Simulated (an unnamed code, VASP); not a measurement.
**Sn: VASP beside the unnamed code**

Contents of INCAR:

```
PREC = Accurate
ENCUT = 520
EDIFF = 1E-7
ISMEAR = 0
SIGMA = 0.1
LREAL = F
LASPH = T
NELM = 100
ALGO = Fast
ISIF = 2
LWAVE = F
LCHARG = F
LDIPOL = T
IDIPOL = 3
DIPOL = 0.5 0.5 0.500
GGA = PS
NBANDS = 81
```

The input KPOINTS:

```
regular mesh
0
Gamma
  8 8 1
```

POSCAR

```
Sn
1.0
    4.4186624758      0.0000000000      0.0000000000
    0.5623306887      4.3827345655      0.0000000000
    0.0000000000      0.0000000000     26.7893390032
Sn
10
Direct
    0.7742094116      0.7742094116      0.2799621147
    0.2177617645      0.2177617645      0.3058489248
    0.5484188232      0.5484188232      0.3835093549
    0.9919711761      0.9919711761      0.4093961649
    0.3226282348      0.3226282348      0.4870565950
    0.7661805877      0.7661805877      0.5129434050
    0.0968376464      0.0968376464      0.5906038351
    0.5403899993      0.5403899993      0.6164906451
    0.8710470580      0.8710470580      0.6941510752
    0.3145994109      0.3145994109      0.7200378853
```

Input for the unnamed code:

```yaml
crystal:
  lattice:
    - [4.4186624758, 0.0, 0.0]
    - [0.5623306887, 4.3827345655, 0.0]
    - [0.0, 0.0, 26.7893390032]
  atoms:
    - { symbol: Sn, position: [0.7742094116, 0.7742094116, 0.2799621147] }
    - { symbol: Sn, position: [0.2177617645, 0.2177617645, 0.3058489248] }
    - { symbol: Sn, position: [0.5484188232, 0.5484188232, 0.3835093549] }
    - { symbol: Sn, position: [0.9919711761, 0.9919711761, 0.4093961649] }
    - { symbol: Sn, position: [0.3226282348, 0.3226282348, 0.487056595] }
    - { symbol: Sn, position: [0.7661805877, 0.7661805877, 0.512943405] }
    - { symbol: Sn, position: [0.0968376464, 0.0968376464, 0.5906038351] }
    - { symbol: Sn, position: [0.5403899993, 0.5403899993, 0.6164906451] }
    - { symbol: Sn, position: [0.871047058, 0.871047058, 0.6941510752] }
    - { symbol: Sn, position: [0.3145994109, 0.3145994109, 0.7200378853] }
basis:
  ecutwfc: 420
kpoints:
  mp_grid: { grid: [8, 8, 1] }
hamiltonian:
  xc: pbesol
scf:
  occupations: { method: gaussian, width: 0.1 }
output:
  forces: true
  stress: true
  eigenvalues: true
efield:
  axis: 3
  dipole_correction: true
```

Alike in both runs: task single point; functional PBEsol; k mesh 8 × 8 × 1; occupations gaussian, width 0.1 eV; no spin polarisation.

|  | VASP | unnamed code |
| --- | --- | --- |
| version | VASP 6.6.1 | unnamed code |
| potentials or method | VASP PAW PBE potentials, release 64 (Sn_d) | scalar-relativistic, plane waves, PAW |
| plane-wave cutoff (eV) | 520 | 420 |
| valence electrons in the cell | 140 | 140 |

```csv
,VASP,unnamed code,unnamed code less VASP
gap on the k mesh at the Fermi level (eV),none,none,-
rms of the force components (eV/Å),0.112,0.112,+0.0001
```

VASP's potentials were made for PBE, not for PBEsol. Atom by atom the forces differ by 0.001 eV/Å (rms over components). A gap of «none» marks a metal or a gap that the smearing closes. With one functional, cell and mesh, what is left measures potentials, basis and numerics.

How long it took:

- unnamed code: 180 s of wall time on 1 thread of an Arm Neoverse N1, started by `dft run input.yaml --threads 1 --pin off --max-ram 2560MiB --backend cpu --events-out ev --progress --plain --runs-dir out`.

Each run was timed once on a shared host, so it is rough. A run may also have computed things that aren't shown. The unnamed code was a development build.
